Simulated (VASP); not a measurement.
# Sb5Se (P6/mmm) in VASP: further runs, part 2 of 2

VASP 6.6.1. The steps go on from the part before.

## Step 3: Single point, PBE

This run uses another cell than the first one, of 29.29 Å³/atom.

INCAR reads:

```
ALGO = Fast ; EDIFF = 1E-7
ENCUT = 520 ; GGA = PE
ISIF = 2 ; ISMEAR = 0
LASPH = True ; LCHARG = False
LREAL = False ; LWAVE = False
NBANDS = 24 ; NELM = 80
PREC = Accurate ; SIGMA = 0.1
```

KPOINTS reads:

```
k-points
0
Gamma
  6 6 8
```

POSCAR reads:

```
Sb5Se
1.0
    6.0021743759      0.0000000027      0.0000000000
   -3.0010871903      5.1980354862      0.0000000000
    0.0000000000      0.0000000000      5.6321674268
Sb Se
5 1
Direct
    0.3333333333      0.6666666667      0.0000000000
    0.6666666667      0.3333333333      0.0000000000
    0.5000000000      0.0000000000      0.5000000000
    0.5000000000      0.5000000000      0.5000000000
    0.0000000000      0.5000000000      0.5000000000
    0.0000000000      0.0000000000      0.0000000000
```

Potentials or basis: VASP PAW PBE potentials, release 64 (Sb, Se).

The run is started by

```console
> cat potpaw_PBE.64/Sb/POTCAR potpaw_PBE.64/Se/POTCAR > POTCAR
> mpirun -np 1 vasp_std > vasp.out
```

OUTCAR:

```text
EDIFF = 1E-7
   ENCUT = 520
   GGA = PE
   ISIF = 2
   ISMEAR = 0
   LASPH = True
   LREAL = False
   NELM = 80
   PREC = Accurate

 ion  position               nearest neighbor table
   1  0.333  0.667  0.000-   5 3.31   5 3.31   3 3.31   3 3.31   4 3.31   4 3.31   2 3.47   2 3.47
                             2 3.47
   2  0.667  0.333  0.000-   5 3.31   5 3.31   3 3.31   3 3.31   4 3.31   4 3.31   1 3.47   1 3.47
                             1 3.47
   3  0.500  0.000  0.500-   5 3.00   5 3.00   4 3.00   4 3.00   1 3.31   2 3.31   1 3.31   2 3.31

   4  0.500  0.500  0.500-   5 3.00   5 3.00   3 3.00   3 3.00   1 3.31   2 3.31   1 3.31   2 3.31

   5  0.000  0.500  0.500-   4 3.00   4 3.00   3 3.00   3 3.00   1 3.31   2 3.31   1 3.31   2 3.31

   6  0.000  0.000  0.000-

  LATTYP: Found a hexagonal cell.
 ALAT       =     6.0021743759
 C/A-ratio  =     0.9383545152

  Lattice vectors:

 A1 = (   6.0021743759,   0.0000000027,   0.0000000000)
 A2 = (  -3.0010871903,   5.1980354862,   0.0000000000)
 A3 = (   0.0000000000,   0.0000000000,   5.6321674268)

Analysis of symmetry for initial positions (statically):
=====================================================================
 Subroutine PRICEL returns:
 Original cell was already a primitive cell.

 Routine SETGRP: Setting up the symmetry group for a
 hexagonal supercell.

 Subroutine GETGRP returns: Found 24 space group operations
 (whereof 24 operations were pure point group operations)
 out of a pool of 24 trial point group operations.

The static configuration has the point symmetry D_6h.

Analysis of symmetry for dynamics (positions and initial velocities):
=====================================================================
 Subroutine PRICEL returns:
 Original cell was already a primitive cell.

 Routine SETGRP: Setting up the symmetry group for a
 hexagonal supercell.

 Subroutine GETGRP returns: Found 24 space group operations
 (whereof 24 operations were pure point group operations)
 out of a pool of 24 trial point group operations.

The dynamic configuration has the point symmetry D_6h.

 Subroutine INISYM returns: Found 24 space group operations
 (whereof 24 operations are pure point group operations),
 and found     1 'primitive' translations

----------------------------------------------------------------------------------------

                                     Primitive cell

  volume of cell :     175.7209

  direct lattice vectors                    reciprocal lattice vectors
     6.002174376  0.000000003  0.000000000     0.166606289  0.096190186  0.000000000
    -3.001087190  5.198035486  0.000000000    -0.000000000  0.192380372  0.000000000
     0.000000000  0.000000000  5.632167427     0.000000000  0.000000000  0.177551540

  length of vectors
     6.002174376  6.002174376  5.632167427     0.192380372  0.192380372  0.177551540

  position of ions in fractional coordinates (direct lattice)
     0.333333333  0.666666667  0.000000000
     0.666666667  0.333333333  0.000000000
     0.500000000  0.000000000  0.500000000
     0.500000000  0.500000000  0.500000000
[... 30 lines left out ...]
  Shift w.r.t. Gamma in fractional coordinates (k-lattice)
     0.000000000  0.000000000  0.000000000

 Subroutine IBZKPT returns following result:
 ===========================================

 Found     35 irreducible k-points:

 Following reciprocal coordinates:
            Coordinates               Weight
  0.000000  0.000000  0.000000      1.000000
  0.166667 -0.000000  0.000000      6.000000
  0.333333 -0.000000  0.000000      6.000000
  0.500000 -0.000000  0.000000      3.000000
  0.166667  0.166667  0.000000      6.000000
  0.333333  0.166667  0.000000     12.000000
[... 16 lines left out ...]
  0.166667 -0.000000  0.375000     12.000000
  0.333333 -0.000000  0.375000     12.000000
 [... further k-points ...]
   k-points           NKPTS =     35   k-points in BZ     NKDIM =     35   number of bands    NBANDS=     24
   number of dos      NEDOS =    301   number of ions     NIONS =      6
   total plane-waves  NPLWV =  96768
   dimension x,y,z NGX =    48 NGY =   48 NGZ =   42
   dimension x,y,z NGXF=    96 NGYF=   96 NGZF=   84
   ions per type =               5   1
   NGX,Y,Z   is equivalent  to a cutoff of  13.29, 13.29, 12.40 a.u.
   NGXF,Y,Z  is equivalent  to a cutoff of  26.59, 26.59, 24.79 a.u.
 SYSTEM =  unknown system
   PREC   = accura    normal or accurate (medium, high low for compatibility)
   ISTART =      0    job   : 0-new  1-cont  2-samecut
   ICHARG =      2    charge: 1-file 2-atom 10-const
   ISPIN  =      1    spin polarized calculation?
   LNONCOLLINEAR =      F non collinear calculations
   LSORBIT =      F    spin-orbit coupling
   LASPH  =      T    aspherical Exc in radial PAW
   ENCUT  =  520.0 eV  38.22 Ry    6.18 a.u.  11.16 11.16 10.47*2*pi/ulx,y,z
   NELM   =     80;   NELMIN=  2; NELMDL= -5     # of ELM steps
   EDIFF  = 0.1E-06   stopping-criterion for ELM
   LREAL  =      F    real-space projection
   EDIFFG = 0.1E-05   stopping-criterion for IOM
   NSW    =      0    number of steps for IOM
   IBRION =     -1    ionic relax: 0-MD 1-quasi-New 2-CG
   NFREE  =      0    steps in history (QN), initial steepest desc. (CG)
   ISIF   =      2    stress and relaxation
   ISYM   =      2    0-nonsym 1-usesym 2-fastsym
   POTIM  = 0.5000    time-step for ionic-motion
   TEBEG  =    0.0;   TEEND  =   0.0 temperature during run
   PSTRESS=    0.0 pullay stress
   NELECT =      31.0000    total number of electrons
   NUPDOWN=      -1.0000    fix difference up-down
   EMIN   =  10.00;   EMAX   =-10.00  energy-range for DOS
   EFERMI =   0.00;   METHOD = LEGACY
   ISMEAR =     0;   SIGMA  =   0.10  broadening in eV -4-tet -1-fermi 0-gaus
   EFERMI_NEDOS =   21; number of points for ismear=-14 and -15
   IALGO  =     68    algorithm
   IMIX   =      4    mixing-type and parameters
     AMIX     =   0.40;   BMIX     =  1.00
     AMIX_MAG =   1.60;   BMIX_MAG =  1.00
  volume/ion in A,a.u.               =      29.29       197.64
  Fermi-wavevector in a.u.,A,eV,Ry     =   0.918165  1.735081 11.470088  0.843028
  Thomas-Fermi vector in A             =   2.043216
   LORBIT       =      0    0 simple, 1 ext, 2 COOP (PROOUT), +10 PAW based schemes
   GGA     = PE    functional components
   LHFCALC =     F    Hartree Fock is set to
   AEXX    =    0.0000 exact exchange contribution
   IVDW    =     0    specifies the selected vdW correction
   LEPSILON=     F    determine dielectric tensor
   LRPA    =     F    only Hartree local field effects (RPA)
 non-spin polarized calculation
 RMM-DIIS sequential band-by-band and
 Gauss-broadening in eV      SIGMA  =   0.10
  energy-cutoff  :      520.00
  volume of cell :      175.72
 maximum number of plane-waves:      4784
 NGX is ok and might be reduce to    48

 number of electron      31.0000002 magnetization

 Free energy of the ion-electron system (eV)
  ---------------------------------------------------
  ext. energy  EPLUGINS =         0.00000000
  ---------------------------------------------------
  free energy    TOTEN  =       -21.98210318 eV

  energy without entropy =      -21.96275396  energy(sigma->0) =      -21.97242857

 E-fermi :   6.4007     XC(G=0):  -9.5704

 val. band max:        6.3837722946   @ k =   0.3333  -0.0000   0.0000
 cond. band min:       6.4108286617   @ k =   0.5000  -0.0000   0.5000
 fundamental gap:      0.0270563670
 Fermi energy:         6.4006799131

 k-point     1 :       0.0000    0.0000    0.0000
  band No.  band energies     occupation
      1      -6.5109      2.00000
      2      -4.9578      2.00000
      3      -2.3082      2.00000
      4      -2.2202      2.00000
      5      -1.4020      2.00000
      6      -1.4020      2.00000
[... 637 lines left out ...]
     23       9.0315      0.00000
     24      11.6634      0.00000

 [... further k-points ...]
[... 5 lines left out ...]
  --------------------------------------------------------------------------------------
  -------------------------------------------------------------------------------------
  Total       -0.0696223     -0.0696223     -0.1031257      0.0000000      0.0000000      0.0000000
  in kB       -0.6347980     -0.6347980     -0.9402730      0.0000000      0.0000000      0.0000000
  external PRESSURE =      -0.7366230 kB  Pullay stress =       0.0000000 kB

 VOLUME and BASIS-vectors are now :
 -----------------------------------------------------------------------------
  energy-cutoff  :      520.00
  volume of cell :      175.72
      direct lattice vectors                 reciprocal lattice vectors
     6.002174376  0.000000003  0.000000000     0.166606289  0.096190186  0.000000000
    -3.001087190  5.198035486  0.000000000    -0.000000000  0.192380372  0.000000000
     0.000000000  0.000000000  5.632167427     0.000000000  0.000000000  0.177551540

 POSITION                                       TOTAL-FORCE (eV/Angst)
 -----------------------------------------------------------------------------------
     -0.00000      3.46536      0.00000         0.000000      0.000000     -0.000000
      3.00109      1.73268      0.00000        -0.000000     -0.000000      0.000000
      3.00109      0.00000      2.81608         0.000000     -0.000000      0.000000
      1.50054      2.59902      2.81608         0.000000     -0.000000      0.000000
     -1.50054      2.59902      2.81608         0.000000     -0.000000      0.000000
      0.00000      0.00000      0.00000         0.000000     -0.000000      0.000000
 -----------------------------------------------------------------------------------
    total drift:                               -0.000000     -0.000000      0.000000

  FREE ENERGIE OF THE ION-ELECTRON SYSTEM (eV)
  ---------------------------------------------------
  free  energy   TOTEN  =       -21.9821031771 eV

  energy  without entropy=      -21.9627539581  energy(sigma->0) =      -21.97242857
```

OSZICAR:

```text
N       E                     dE             d eps       ncg     rms          rms(c)
DAV:   1     0.146252947105E+03    0.14625E+03   -0.10362E+04  1680   0.102E+03
DAV:   2    -0.103201819868E+02   -0.15657E+03   -0.14833E+03  2064   0.169E+02
DAV:   3    -0.223571585171E+02   -0.12037E+02   -0.11544E+02  2168   0.486E+01
DAV:   4    -0.225685509755E+02   -0.21139E+00   -0.21090E+00  1840   0.712E+00
DAV:   5    -0.225715901832E+02   -0.30392E-02   -0.30390E-02  2240   0.102E+00    0.514E+00
RMM:   6    -0.220227424539E+02    0.54885E+00   -0.10799E+00  1688   0.281E+00    0.282E+00
RMM:   7    -0.219893945477E+02    0.33348E-01   -0.89023E-02  1736   0.123E+00    0.170E+00
RMM:   8    -0.219816174060E+02    0.77771E-02   -0.33952E-02  1798   0.766E-01    0.421E-01
RMM:   9    -0.219818212061E+02   -0.20380E-03   -0.74025E-03  1856   0.402E-01    0.125E-01
RMM:  10    -0.219820732557E+02   -0.25205E-03   -0.11167E-03  1878   0.177E-01    0.468E-02
RMM:  11    -0.219821008197E+02   -0.27564E-04   -0.32077E-04  1886   0.934E-02    0.268E-02
RMM:  12    -0.219821028285E+02   -0.20088E-05   -0.59328E-05  1969   0.423E-02    0.625E-03
RMM:  13    -0.219821033933E+02   -0.56476E-06   -0.16517E-05  1996   0.217E-02    0.489E-03
RMM:  14    -0.219821028944E+02    0.49886E-06   -0.28849E-06  1894   0.976E-03    0.207E-03
RMM:  15    -0.219821031316E+02   -0.23716E-06   -0.90586E-07  1565   0.506E-03    0.349E-04
RMM:  16    -0.219821031771E+02   -0.45489E-07   -0.15952E-07  1099   0.231E-03
   1 F= -.21982103E+02 E0= -.21972429E+02  d E =-.193492E-01
```

stdout:

```text
POSCAR found type information on POSCAR SbSe
 POSCAR found :  2 types and       6 ions
 scaLAPACK will be used
 LDA part: xc-table for (Slater+PW92), standard interpolation
 POSCAR, INCAR and KPOINTS ok, starting setup
 FFT: planning ... GRIDC
 FFT: planning ... GRID_SOFT
 FFT: planning ... GRID
 WAVECAR not read
 entering main loop
```

Wall time 4.9 min (1 thread of Oxide Virtual Turin-like, shared host); peak memory 0.33 GiB.

Results:

```
Free energy            : -21.9821 eV
Pressure               : -0.1 GPa
Band gap on the k mesh : zero (an odd number of electrons rules out a gap without spin polarisation)
```

Caveat: spin-orbit coupling is left out, which moves the levels of the heavy elements; an odd number of electrons without spin polarisation forces a metal; a magnetic or distorted state may lie lower.

The gap in the log of VASP goes by the Fermi energy; the results here count the filled bands.